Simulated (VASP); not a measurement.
# BP in VASP: further runs, part 2 of 2

VASP 6.6.1. Earlier steps stand in the parts before.

## (4) Single point, r2SCAN

This run uses another cell than the first one, of 11.76 Å³/atom, 0.943 times its volume.

File POSCAR:

```
BP
1.0
    0.0000000000      2.2741675664      2.2741675664
    2.2741675664      0.0000000000      2.2741675664
    2.2741675664      2.2741675664      0.0000000000
B P
1 1
Direct
    0.5000000000      0.5000000000      0.5000000000
    0.7500000000      0.7500000000      0.7500000000
```

File INCAR.step1:

```
SYSTEM = BP
ALGO     = Normal         ! electronic algorithm
EDIFF    = 1E-4           ! SCF threshold, eV
ENCUT    = 520            ! plane-wave cutoff, eV
GGA      = PE             ! functional
ISMEAR   = 0              ! smearing method
LASPH    = .True.         ! aspherical terms in the spheres
LCHARG   = .False.        ! write CHGCAR
LREAL    = .False.        ! projectors in reciprocal space
LWAVE    = .True.         ! write WAVECAR
NBANDS   = 11             ! bands
NELM     = 80             ! most SCF steps
PREC     = Accurate       ! precision mode
SIGMA    = 0.02           ! smearing width, eV
```

File INCAR.step2:

```
SYSTEM = BP
ALGO     = Normal         ! electronic algorithm
EDIFF    = 1E-6           ! SCF threshold, eV
ENCUT    = 520            ! plane-wave cutoff, eV
ISIF     = 2              ! what is computed and relaxed
ISMEAR   = 0              ! smearing method
ISTART   = 1            
LASPH    = .True.         ! aspherical terms in the spheres
LCHARG   = .False.        ! write CHGCAR
LMIXTAU  = .True.       
LREAL    = .False.        ! projectors in reciprocal space
LWAVE    = .False.        ! write WAVECAR
METAGGA  = R2SCAN         ! meta-GGA
NBANDS   = 11             ! bands
NELM     = 80             ! most SCF steps
PREC     = Accurate       ! precision mode
SIGMA    = 0.02           ! smearing width, eV
```

File KPOINTS:

```
k-points
0
Gamma
  10 10 10
  0 0 0
```

Potentials or basis: VASP PAW PBE potentials, release 64 (B, P).

Launch:

```bash
$ cat potpaw_PBE.64/B/POTCAR potpaw_PBE.64/P/POTCAR > POTCAR
$ cp INCAR.step1 INCAR
$ mpirun -np 1 vasp_std > vasp.out
$ cp INCAR.step2 INCAR
$ mpirun -np 1 vasp_std > vasp.out
```

OUTCAR:

```text
SYSTEM = BP
   EDIFF = 1E-6
   ENCUT = 520
   ISIF = 2
   ISMEAR = 0
   ISTART = 1
   LASPH = .True.
   LREAL = .False.
   METAGGA = R2SCAN
   NELM = 80
   PREC = Accurate

 ion  position               nearest neighbor table
   1  0.500  0.500  0.500-   2 1.97   2 1.97   2 1.97   2 1.97
   2  0.750  0.750  0.750-   1 1.97   1 1.97   1 1.97   1 1.97

  LATTYP: Found a face centered cubic cell.
 ALAT       =     4.5483351328

  Lattice vectors:

 A1 = (   0.0000000000,   2.2741675664,   2.2741675664)
 A2 = (   2.2741675664,   0.0000000000,   2.2741675664)
 A3 = (   2.2741675664,   2.2741675664,   0.0000000000)

Analysis of symmetry for initial positions (statically):
=====================================================================
 Subroutine PRICEL returns:
 Original cell was already a primitive cell.

 Routine SETGRP: Setting up the symmetry group for a
 face centered cubic supercell.

 Subroutine GETGRP returns: Found 24 space group operations
 (whereof 24 operations were pure point group operations)
 out of a pool of 48 trial point group operations.

The static configuration has the point symmetry T_d .

Analysis of symmetry for dynamics (positions and initial velocities):
[... 166 lines left out ...]
 k-point     1 :       0.0000    0.0000    0.0000
  band No.  band energies     occupation
      1      -8.8886      2.00000
      2       7.3078      2.00000
      3       7.3078      2.00000
      4       7.3078      2.00000
      5      10.9380      0.00000
      6      10.9380      0.00000
      7      10.9380      0.00000
      8      15.2088      0.00000
      9      19.6609      0.00000
     10      19.9358      0.00000
     11      19.9358      0.00000
[... 309 lines left out ...]
 k-point    24 :       0.4000    0.3000    0.0000
  band No.  band energies     occupation
      1      -5.8111      2.00000
      2       0.8006      2.00000
      3       3.0773      2.00000
      4       3.6178      2.00000
      5       9.3540      0.00000
      6      11.2584      0.00000
      7      17.4131      0.00000
      8      17.4141      0.00000
      9      22.2630      0.00000
     10      23.2978      0.00000
     11      25.3505      0.00000

 [... further k-points ...]
[... 5 lines left out ...]
  --------------------------------------------------------------------------------------
  -------------------------------------------------------------------------------------
  Total       -0.2646557     -0.2646557     -0.2646557      0.0000000     -0.0000000      0.0000000
  in kB      -18.0257992    -18.0257992    -18.0257992      0.0000000     -0.0000000      0.0000000
  external PRESSURE =     -18.0257992 kB  Pullay stress =       0.0000000 kB

 VOLUME and BASIS-vectors are now :
 -----------------------------------------------------------------------------
  energy-cutoff  :      520.00
  volume of cell :       23.52
      direct lattice vectors                 reciprocal lattice vectors
     0.000000000  2.274167566  2.274167566    -0.219860668  0.219860668  0.219860668
     2.274167566  0.000000000  2.274167566     0.219860668 -0.219860668  0.219860668
     2.274167566  2.274167566  0.000000000     0.219860668  0.219860668 -0.219860668

 POSITION                                       TOTAL-FORCE (eV/Angst)
 -----------------------------------------------------------------------------------
      2.27417      2.27417      2.27417         0.000000      0.000000      0.000000
      3.41125      3.41125      3.41125        -0.000000     -0.000000     -0.000000
 -----------------------------------------------------------------------------------
    total drift:                                0.000000      0.000000      0.000000

  FREE ENERGIE OF THE ION-ELECTRON SYSTEM (eV)
  ---------------------------------------------------
  free  energy   TOTEN  =       -17.3101319425 eV

  energy  without entropy=      -17.3101319425  energy(sigma->0) =      -17.31013194
```

Run time: 55 s. Hardware: 1 thread of Intel Xeon 8259CL, shared host; peak memory 0.14 GiB.

Results:

* Free energy: -17.3101 eV
* Pressure: -1.8 GPa
* Band gap on the k mesh: 1.46 eV, indirect (least direct gap 3.63 eV)

Levels at points of the mesh, in eV from the valence-band top:
```csv
k point,band 1,band 2,band 3,band 4,band 5,band 6,band 7,band 8
"(0.00, 0.00, 0.00)",-16.20,0.00,0.00,0.00,3.63,3.63,3.63,7.90
"(0.50, 0.00, 0.00)",-12.73,-9.45,-1.86,-1.86,4.10,5.03,5.03,10.89
"(0.50, 0.50, 0.00)",-11.07,-9.09,-4.32,-4.32,1.55,1.92,13.00,13.00
```

Caveat: the PAW data sets were made with another functional, which shifts forces and pressure a little. A k mesh can miss the band edges.

## (5) Single point, PBE

This run uses another cell than the first one, of 11.76 Å³/atom, 0.943 times its volume.

File INCAR:

```
PREC = Accurate ; ENCUT = 520
EDIFF = 1E-7 ; ISMEAR = 0
SIGMA = 0.1 ; LREAL = False
LASPH = True ; NELM = 60
ALGO = Normal ; ISIF = 2
LWAVE = False ; LCHARG = True
GGA = PE ; LELF = True
LVHAR = True ; NBANDS = 11
```

File KPOINTS:

```
Automatic mesh
0
Gamma
  8 8 8
```

File POSCAR:

```
BP
1.0
   -1.6081305894      1.6084699460      2.2735425719
    1.6081305894     -1.6084699460      2.2735425719
    1.6081305894      1.6084699460     -2.2735425719
B P
1 1
Direct
    0.0000206686      0.0000206686      0.0000000000
    0.7499793314      0.2499793314      0.5000000000
```

Potentials or basis: VASP PAW PBE potentials, release 64 (B, P).

Launch:

```bash
$ cat potpaw_PBE.64/B/POTCAR potpaw_PBE.64/P/POTCAR > POTCAR
$ mpirun -np 1 vasp_std > vasp.out
```

OUTCAR:

```text
PREC = Accurate
   ENCUT = 520
   EDIFF = 1E-7
   ISMEAR = 0
   LREAL = False
   LASPH = True
   NELM = 60
   ISIF = 2
   GGA = PE

 ion  position               nearest neighbor table
   1  0.000  0.000  0.000-   2 1.97   2 1.97   2 1.97   2 1.97
   2  0.750  0.250  0.500-   1 1.97   1 1.97   1 1.97   1 1.97

  LATTYP: Found a body centered orthorhombic cell.
 ALAT       =     3.2162611788
 B/A-ratio  =     1.0002110255
 C/A-ratio  =     1.4137798179

  Lattice vectors:

 A1 = (  -1.6081305894,   1.6084699460,   2.2735425719)
 A2 = (   1.6081305894,  -1.6084699460,   2.2735425719)
 A3 = (   1.6081305894,   1.6084699460,  -2.2735425719)

Analysis of symmetry for initial positions (statically):
=====================================================================
 Subroutine PRICEL returns:
 Original cell was already a primitive cell.

 Routine SETGRP: Setting up the symmetry group for a
 body centered orthorhombic supercell.

 Subroutine GETGRP returns: Found  4 space group operations
 (whereof  4 operations were pure point group operations)
 out of a pool of  8 trial point group operations.

The static configuration has the point symmetry C_2v.

Analysis of symmetry for dynamics (positions and initial velocities):
=====================================================================
 Subroutine PRICEL returns:
 Original cell was already a primitive cell.

 Routine SETGRP: Setting up the symmetry group for a
 body centered orthorhombic supercell.

 Subroutine GETGRP returns: Found  4 space group operations
 (whereof  4 operations were pure point group operations)
 out of a pool of  8 trial point group operations.

The dynamic configuration has the point symmetry C_2v.

 Subroutine INISYM returns: Found  4 space group operations
 (whereof  4 operations are pure point group operations),
 and found     1 'primitive' translations

----------------------------------------------------------------------------------------

                                     Primitive cell

  volume of cell :      23.5233

  direct lattice vectors                    reciprocal lattice vectors
    -1.608130589  1.608469946  2.273542572     0.000000000  0.310854425  0.219921107
     1.608130589 -1.608469946  2.273542572     0.310920023  0.000000000  0.219921107
     1.608130589  1.608469946 -2.273542572     0.310920023  0.310854425  0.000000000

  length of vectors
     3.215937715  3.215937715  3.215937715     0.380783097  0.380836650  0.439660931

  position of ions in fractional coordinates (direct lattice)
     0.000020669  0.000020669  0.000000000
     0.749979331  0.249979331  0.500000000

  ion indices of the primitive-cell ions
   primitive index   ion index
                 1           1
                 2           2

----------------------------------------------------------------------------------------

 KPOINTS: Automatic mesh

Automatic generation of k-mesh.
 Grid dimensions read from file:
 generate k-points for:    8    8    8

 Generating k-lattice:

  Cartesian coordinates                     Fractional coordinates (reciprocal lattice)
     0.000000000  0.038856803  0.027490138     0.125000000 -0.000000000  0.000000000
     0.038865003  0.000000000  0.027490138     0.000000000  0.125000000  0.000000000
     0.038865003  0.038856803  0.000000000     0.000000000 -0.000000000  0.125000000

  Length of vectors
     0.047597887  0.047604581  0.054957616

  Shift w.r.t. Gamma in fractional coordinates (k-lattice)
     0.000000000  0.000000000  0.000000000

 Subroutine IBZKPT returns following result:
 ===========================================

 Found     95 irreducible k-points:

 Following reciprocal coordinates:
            Coordinates               Weight
  0.000000  0.000000  0.000000      1.000000
  0.125000  0.000000  0.000000      4.000000
  0.250000  0.000000  0.000000      4.000000
  0.375000  0.000000  0.000000      4.000000
  0.500000  0.000000  0.000000      2.000000
 -0.000000  0.125000  0.000000      4.000000
[... 16 lines left out ...]
  0.125000  0.375000  0.000000      8.000000
  0.250000  0.375000  0.000000      8.000000
 [... further k-points ...]
   k-points           NKPTS =     95   k-points in BZ     NKDIM =     95   number of bands    NBANDS=     11
   number of dos      NEDOS =    301   number of ions     NIONS =      2
   total plane-waves  NPLWV =  13824
   dimension x,y,z NGX =    24 NGY =   24 NGZ =   24
   dimension x,y,z NGXF=    48 NGYF=   48 NGZF=   48
   ions per type =               1   1
   NGX,Y,Z   is equivalent  to a cutoff of  12.41, 12.41, 12.41 a.u.
   NGXF,Y,Z  is equivalent  to a cutoff of  24.81, 24.81, 24.81 a.u.
 SYSTEM =  unknown system
   PREC   = accura    normal or accurate (medium, high low for compatibility)
   ISTART =      0    job   : 0-new  1-cont  2-samecut
   ICHARG =      2    charge: 1-file 2-atom 10-const
   ISPIN  =      1    spin polarized calculation?
   LNONCOLLINEAR =      F non collinear calculations
   LSORBIT =      F    spin-orbit coupling
   LASPH  =      T    aspherical Exc in radial PAW
   ENCUT  =  520.0 eV  38.22 Ry    6.18 a.u.   5.98  5.98  5.98*2*pi/ulx,y,z
   NELM   =     60;   NELMIN=  2; NELMDL= -5     # of ELM steps
   EDIFF  = 0.1E-06   stopping-criterion for ELM
   LREAL  =      F    real-space projection
   EDIFFG = 0.1E-05   stopping-criterion for IOM
   NSW    =      0    number of steps for IOM
   IBRION =     -1    ionic relax: 0-MD 1-quasi-New 2-CG
   NFREE  =      0    steps in history (QN), initial steepest desc. (CG)
   ISIF   =      2    stress and relaxation
   ISYM   =      2    0-nonsym 1-usesym 2-fastsym
   POTIM  = 0.5000    time-step for ionic-motion
   TEBEG  =    0.0;   TEEND  =   0.0 temperature during run
   PSTRESS=    0.0 pullay stress
   NELECT =       8.0000    total number of electrons
   NUPDOWN=      -1.0000    fix difference up-down
   EMIN   =  10.00;   EMAX   =-10.00  energy-range for DOS
   EFERMI =   0.00;   METHOD = LEGACY
   ISMEAR =     0;   SIGMA  =   0.10  broadening in eV -4-tet -1-fermi 0-gaus
   EFERMI_NEDOS =   21; number of points for ismear=-14 and -15
   IALGO  =     38    algorithm
   IMIX   =      4    mixing-type and parameters
     AMIX     =   0.40;   BMIX     =  1.00
     AMIX_MAG =   1.60;   BMIX_MAG =  1.00
  volume/ion in A,a.u.               =      11.76        79.37
  Fermi-wavevector in a.u.,A,eV,Ry     =   1.142718  2.159424 17.766546  1.305804
  Thomas-Fermi vector in A             =   2.279415
   LORBIT       =      0    0 simple, 1 ext, 2 COOP (PROOUT), +10 PAW based schemes
   GGA     = PE    functional components
   LHFCALC =     F    Hartree Fock is set to
   AEXX    =    0.0000 exact exchange contribution
   IVDW    =     0    specifies the selected vdW correction
   LEPSILON=     F    determine dielectric tensor
   LRPA    =     F    only Hartree local field effects (RPA)
 non-spin polarized calculation
 Gauss-broadening in eV      SIGMA  =   0.10
  energy-cutoff  :      520.00
  volume of cell :       23.52
 maximum number of plane-waves:       648
   NGX = 11   NGY = 11   NGZ = 11

 number of electron       8.0000000 magnetization

 Free energy of the ion-electron system (eV)
  ---------------------------------------------------
  ext. energy  EPLUGINS =         0.00000000
  ---------------------------------------------------
  free energy    TOTEN  =       -12.92903563 eV

  energy without entropy =      -12.92903563  energy(sigma->0) =      -12.92903563

 E-fermi :   7.8345     XC(G=0): -10.8774

 val. band max:        7.3558525951   @ k =   0.0000   0.0000   0.0000
 cond. band min:       8.6270766248   @ k =  -0.3750  -0.3750   0.3750
 fundamental gap:      1.2712240297
 Fermi energy:         7.8345322603

 k-point     1 :       0.0000    0.0000    0.0000
  band No.  band energies     occupation
      1      -8.0468      2.00000
      2       7.3501      2.00000
      3       7.3535      2.00000
      4       7.3559      2.00000
      5      10.7420      0.00000
      6      10.7431      0.00000
      7      10.7455      0.00000
      8      14.6238      0.00000
      9      18.8200      0.00000
     10      19.4565      0.00000
     11      19.4673      0.00000
[... 309 lines left out ...]
 k-point    24 :       0.2500    0.3750    0.0000
  band No.  band energies     occupation
      1      -4.0495      2.00000
      2      -0.6912      2.00000
      3       1.9371      2.00000
      4       4.6362      2.00000
      5      10.3763      0.00000
      6      14.7977      0.00000
      7      15.3392      0.00000
      8      16.8955      0.00000
      9      18.2553      0.00000
     10      19.2305      0.00000
     11      25.1314      0.00000

 [... further k-points ...]
[... 5 lines left out ...]
  --------------------------------------------------------------------------------------
  -------------------------------------------------------------------------------------
  Total       -0.0298222     -0.0397429     -0.0186918      0.0000000      0.0000000      0.0000000
  in kB       -2.0312015     -2.7069005     -1.2731049      0.0000000      0.0000000      0.0000000
  external PRESSURE =      -2.0037356 kB  Pullay stress =       0.0000000 kB

 VOLUME and BASIS-vectors are now :
 -----------------------------------------------------------------------------
  energy-cutoff  :      520.00
  volume of cell :       23.52
      direct lattice vectors                 reciprocal lattice vectors
    -1.608130589  1.608469946  2.273542572     0.000000000  0.310854425  0.219921107
     1.608130589 -1.608469946  2.273542572     0.310920023  0.000000000  0.219921107
     1.608130589  1.608469946 -2.273542572     0.310920023  0.310854425  0.000000000

 POSITION                                       TOTAL-FORCE (eV/Angst)
 -----------------------------------------------------------------------------------
      0.00000      0.00000      0.00009         0.000000      0.000000     -0.002062
      0.00000      1.60847      1.13668        -0.000000     -0.000000      0.002062
 -----------------------------------------------------------------------------------
    total drift:                               -0.000000      0.000000     -0.000000

  FREE ENERGIE OF THE ION-ELECTRON SYSTEM (eV)
  ---------------------------------------------------
  free  energy   TOTEN  =       -12.9290356261 eV

  energy  without entropy=      -12.9290356261  energy(sigma->0) =      -12.92903563
```

OSZICAR:

```text
N       E                     dE             d eps       ncg     rms          rms(c)
DAV:   1     0.100863648296E+02    0.10086E+02   -0.39541E+03  2098   0.658E+02
DAV:   2    -0.129819162843E+02   -0.23068E+02   -0.21762E+02  2869   0.108E+02
DAV:   3    -0.136203456966E+02   -0.63843E+00   -0.63698E+00  2600   0.160E+01
DAV:   4    -0.136228292033E+02   -0.24835E-02   -0.24833E-02  2412   0.120E+00
DAV:   5    -0.136228426003E+02   -0.13397E-04   -0.13397E-04  2591   0.858E-02    0.714E+00
DAV:   6    -0.130251462000E+02    0.59770E+00   -0.13722E+00  2390   0.504E+00    0.385E+00
DAV:   7    -0.129362685748E+02    0.88878E-01   -0.22651E-01  2623   0.237E+00    0.132E+00
DAV:   8    -0.129285041507E+02    0.77644E-02   -0.26472E-02  2472   0.925E-01    0.192E-01
DAV:   9    -0.129288262890E+02   -0.32214E-03   -0.71516E-04  2422   0.180E-01    0.122E-01
DAV:  10    -0.129290239180E+02   -0.19763E-03   -0.24901E-04  2343   0.990E-02    0.281E-02
DAV:  11    -0.129290346572E+02   -0.10739E-04   -0.11627E-05  2650   0.224E-02    0.330E-02
DAV:  12    -0.129290356868E+02   -0.10297E-05   -0.47678E-06  2369   0.107E-02    0.140E-02
DAV:  13    -0.129290355591E+02    0.12771E-06   -0.12838E-07  1966   0.234E-03    0.578E-03
DAV:  14    -0.129290356261E+02   -0.67013E-07   -0.42898E-08  1231   0.119E-03
   1 F= -.12929036E+02 E0= -.12929036E+02  d E =-.293090E-13
```

Run time: 30 s. Hardware: 1 thread of Intel Xeon 8259CL, shared host; peak memory 0.15 GiB.

What came out:

| Property | Result |
| --- | --- |
| Free energy | -12.9290 eV |
| Pressure | -0.2 GPa |
| Band gap on the k mesh | 1.27 eV, indirect (least direct gap 3.39 eV) |

Forces on the atoms (eV/Å):
```
B    0.000  0.000 -0.002
P    0.000  0.000  0.002
```

A k mesh can miss the band edges. Expect the measured gap to be larger: semilocal functionals such as PBE lack the derivative discontinuity.

## (6) Single point, PBE

File INCAR:

```
PREC = Accurate
ENCUT = 520
EDIFF = 1E-7
ISMEAR = 0
SIGMA = 0.1
LREAL = False
LASPH = True
NELM = 60
ALGO = Normal
ISIF = 2
LWAVE = False
LCHARG = True
GGA = PE
LELF = True
LVHAR = True
NBANDS = 16
```

File KPOINTS:

```
Automatic mesh
0
Gamma
  6 6 6
```

File POSCAR:

```
BP
1.0
    0.0000000000     -2.2741675664     -2.2741675664
   -2.2741675664      0.0000000000     -2.2741675664
    2.2741675664      2.2741675664     -4.5483351328
B P
2 2
Direct
    0.2500000000      0.2500000000      0.2500000000
    0.7500000000      0.7500000000      0.7500000000
    0.8750000000      0.8750000000      0.3750000000
    0.3750000000      0.3750000000      0.8750000000
```

Potentials or basis: VASP PAW PBE potentials, release 64 (B, P).

Launch:

```bash
$ cat potpaw_PBE.64/B/POTCAR potpaw_PBE.64/P/POTCAR > POTCAR
$ mpirun -np 1 vasp_std > vasp.out
```

Run time: 37 s. Hardware: 1 thread of Intel Xeon 8259CL, shared host; peak memory 0.16 GiB.

The run converged, but its numbers aren't listed here, since they failed a check.

Caveat: the result breaks the symmetry of the cell.

## (7) Summary

```csv
level,cell,k mesh,smearing,gap on the mesh (eV),pressure (GPa)
PBE,"a = 3.279 Å, angles 60.0°, 2 atoms",10 × 10 × 10,gaussian 0.02 eV,1.33,-8.6
PBE,"a = 3.320 Å, angles 60.0°, 2 atoms",10 × 10 × 10,gaussian 0.02 eV,1.37,-13.0
r2SCAN,"a = 3.216 Å, angles 60.0°, 2 atoms",10 × 10 × 10,gaussian 0.02 eV,1.46,-1.8
PBE,"a = 3.216 Å, angles 120.0, 120.0, 90.0°, 2 atoms",8 × 8 × 8,gaussian 0.1 eV,1.27,-0.2
```

Alike in all rows: task single point; potentials or basis VASP PAW PBE potentials, release 64 (B, P); no spin polarisation; cutoff (eV) 520.

Caveats: the PAW data sets were made with another functional, which shifts forces and pressure a little (some runs).

Absolute energies hang on the potentials; compare differences alone.
